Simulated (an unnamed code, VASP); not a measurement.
## Two plane-wave programs on C

The input INCAR:

```
ALGO     = Normal         # electronic algorithm
DIPOL    = 0.5 0.5 0.500
EDIFF    = 1E-7           # SCF threshold, eV
ENCUT    = 520            # plane-wave cutoff, eV
GGA      = PE             # functional
IDIPOL   = 3            
ISIF     = 2              # what is computed and relaxed
ISMEAR   = 0              # smearing method
LASPH    = True           # aspherical terms in the spheres
LCHARG   = False          # write CHGCAR
LDIPOL   = True         
LREAL    = False          # projectors in reciprocal space
LWAVE    = False          # write WAVECAR
NBANDS   = 11             # bands
NELM     = 80             # most SCF steps
PREC     = Accurate       # precision mode
SIGMA    = 0.1            # smearing width, eV
```

Contents of KPOINTS:

```
k-points
0
Gamma
  12 12 1
```

POSCAR

```
C
1.0
    2.4560530000      0.0000000000      0.0000000000
   -1.2280260000      2.1270040000      0.0000000000
    0.0000000000      0.0000000000     15.0000000000
C
2
Direct
    0.3333333300      0.6666666700      0.4982149200
    0.6666666700      0.3333333300      0.5017850800
```

Input for the unnamed code:

```yaml
crystal:
  lattice:
    - [2.456053, 0.0, 0.0]
    - [-1.228026, 2.127004, 0.0]
    - [0.0, 0.0, 15.0]
  atoms:
    - { symbol: C, position: [0.33333333, 0.66666667, 0.49821492] }
    - { symbol: C, position: [0.66666667, 0.33333333, 0.50178508] }
  periodic: [true, true, false]
basis:
  ecutwfc: 420
kpoints:
  mp_grid: { grid: [12, 12, 1] }
hamiltonian:
  xc: pbe
scf:
  occupations: { method: gaussian, width: 0.1 }
  lower_state_search: "off"
output:
  forces: true
  stress: true
  eigenvalues: true
```

Change from the starting cell: species swapped into a sheet of the C type.

Alike in both runs: task single point; functional PBE; k mesh 12 × 12 × 1; occupations gaussian, width 0.1 eV; no spin polarisation.

|  | VASP | unnamed code |
| --- | --- | --- |
| version | VASP 6.6.1 | unnamed code |
| potentials or method | VASP PAW PBE potentials, release 64 (C) | scalar-relativistic, plane waves, PAW |
| plane-wave cutoff (eV) | 520 | 420 |
| valence electrons in the cell | 8 | 8 |

|  | VASP | unnamed code | unnamed code less VASP |
| --- | --- | --- | --- |
| gap on the k mesh at the Fermi level (eV) | none | none | - |
| rms of the force components (eV/Å) | 0.517 | 0.519 | +0.0017 |

Atom by atom the forces differ by 0.002 eV/Å (rms over components). A gap of «none» marks a metal or a gap that the smearing closes. The functional is the same, so the differences come from potentials, cutoffs and numerics. The unnamed code's warnings: slab cell height set.

Cost of the runs:

|  | unnamed code | VASP |
| --- | --- | --- |
| wall time | 3.9 s | not given |
| run on | 1 thread | 1 core |
| processor | Intel Xeon at 2.5 GHz (Skylake/Cascade Lake) | Intel Xeon 6975P-C (Granite Rapids) |
| launch command | `dft run input.yaml --threads 1 --pin off --max-ram 2560MiB --backend cpu --events-out ev --progress --plain --runs-dir out` | `mpirun -np 1 vasp_std > vasp.out` |

Each time is that of a single run on a shared host, so it is rough. A run may also have computed things that aren't shown. The unnamed code was a development build. These times show the scale of the cost.
